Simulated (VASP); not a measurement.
Set up this calculation in VASP 6.6.1, as the native input.

| Item | Value |
| --- | --- |
| Task | single point |
| Functional | PBE |
| Potentials or basis | VASP PAW PBE potentials, release 64 (Si, C) |
| Cutoff | 520 eV |
| k mesh | 6 × 6 × 1 |
| Occupations | gaussian, width 0.1 eV |
| Spin | no spin polarisation |
| Dipole correction | no |
| Further INCAR settings | ALGO = Normal; EDIFF = 1e-07; NBANDS = 31 |

The structure of Si2C3 lies in POSCAR:

```
Si2C3
1.0
    2.7256889300      0.0000000000      0.0000000000
   -1.3628444700      2.3605158600      0.0000000000
    0.0000000000      0.0000000000     21.3969796800
Si C
4 6
Direct
    0.3333333300      0.6666666700      0.0500000000
    0.3333333300      0.6666666700      0.2500000000
    0.6666666700      0.3333333300      0.9500000000
    0.6666666700      0.3333333300      0.7500000000
    0.3333333300      0.6666666700      0.8500000000
    0.3333333300      0.6666666700      0.4500000000
    0.3333333300      0.6666666700      0.6500000000
    0.6666666700      0.3333333300      0.1500000000
    0.6666666700      0.3333333300      0.3500000000
    0.6666666700      0.3333333300      0.5500000000
```

The input as run:

INCAR

```
SYSTEM = Si2C3
PREC = Accurate
ENCUT = 520
EDIFF = 1E-7
ISMEAR = 0
SIGMA = 0.1
LREAL = .False.
LASPH = .True.
NELM = 60
ALGO = Normal
ISIF = 2
LWAVE = .False.
LCHARG = .False.
GGA = PE
NBANDS = 31
```

KPOINTS

```
regular mesh
0
Gamma
  6 6 1
  0 0 0
```

Potentials or basis: VASP PAW PBE potentials, release 64 (Si, C).

Command:

```bash
$ cat potpaw_PBE.64/Si/POTCAR potpaw_PBE.64/C/POTCAR > POTCAR
$ mpirun -np 1 vasp_std > vasp.out
```

It gave:

```json
{"Pressure": "-21.0 GPa", "Largest force": "2.145 eV/Å", "Band gap on the k mesh": "zero (bands 20 and 21 overlap by 4.85 eV)"}
```

Caveat: the k points lie up to 0.44 Å⁻¹ apart, too coarse for converged energies and pressures of a metal; forces of over 1 eV/Å act on the atoms, so gaps and moduli don't describe the material at rest.

Run time: 46 s on 1 thread of Intel(R) Xeon(R) Platinum 8488C (Sapphire Rapids), with other jobs on the host, peak memory 0.23 GiB.
